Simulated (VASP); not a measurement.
Wanted: the native input for a VASP 6.6.1 run.

```yaml
Task: single point
Functional: r2SCAN
Potentials_or_basis: VASP PAW PBE potentials, release 64 (Mo_sv, Ta_pv, N)
Cutoff: 580 eV
k_mesh: 6 × 6 × 3, shifted
Occupations: fermi-dirac, width 0.0382 eV
Spin: no spin polarisation
Dipole_correction: no
Further_INCAR_settings: ALGO = Normal; EDIFF = 1e-06; NBANDS = 36
```

Ta2Mo2N:

```xyz
5
Lattice="3.0581 -0.0703 0.0158 -0.0703 3.0759 0.0230 0.0400 0.0582 7.7896" Properties=species:S:1:pos:R:3 pbc="T T T"
Mo    2.9658    1.4835    7.0940
Mo    1.4039    2.9891    0.7448
Ta    0.0234    1.5186    2.6175
Ta    1.5868    0.0305    5.2273
N     1.4499    3.0140    3.0510
```

These files were run (other wordings do the same):

POSCAR

```
Ta2Mo2N
1.0
    3.0581270000     -0.0703000000      0.0158130000
   -0.0703000000      3.0759230000      0.0229900000
    0.0400340000      0.0582020000      7.7895860000
Mo Ta N
2 2 1
Direct
    0.9691470000      0.4872680000      0.9072920000
    0.4804330000      0.9810230000      0.0917380000
    0.0144770000      0.4877110000      0.3345560000
    0.5103040000      0.0089140000      0.6700060000
    0.4916520000      0.9837660000      0.3877730000
```

INCAR.step1

```
PREC = Accurate
ENCUT = 580
ISMEAR = -1
SIGMA = 0.0382
LREAL = False
LASPH = True
NELM = 120
NBANDS = 36
GGA = PE
ALGO = Normal
EDIFF = 1E-5
LWAVE = True
LCHARG = False
GGA_COMPAT = False
```

INCAR.step2

```
PREC = Accurate
ENCUT = 580
EDIFF = 1E-6
ISMEAR = -1
SIGMA = 0.0382
LREAL = False
LASPH = True
NELM = 120
ALGO = Normal
ISIF = 2
LWAVE = False
LCHARG = False
METAGGA = R2SCAN
LMIXTAU = True
NBANDS = 36
ISTART = 1
GGA_COMPAT = False
```

KPOINTS

```
Automatic mesh
0
Gamma
  6 6 3
  0.5 0 0
```

Potentials or basis: VASP PAW PBE potentials, release 64 (Mo_sv, Ta_pv, N).

The run is started by

```console
$ cat potpaw_PBE.64/Mo_sv/POTCAR potpaw_PBE.64/Ta_pv/POTCAR potpaw_PBE.64/N/POTCAR > POTCAR
$ cp INCAR.step1 INCAR
$ mpirun -np 1 vasp_std > vasp.out
$ cp INCAR.step2 INCAR
$ mpirun -np 1 vasp_std > vasp.out
```

It gave:

The pressure is 0.2 GPa and the largest force is 1.541 eV/Å. The band gap on the k mesh is zero (an odd number of electrons rules out a gap without spin polarisation).

Caveat: the stress differs along the axes, from -6 to 5 GPa; the PAW data sets were made with another functional, which shifts forces and pressure a little; spin-orbit coupling is left out, which moves the levels of the heavy elements.

Wall time 11 min on 1 thread of Intel Xeon 8259CL, on a shared host, peak memory 0.3 GiB.
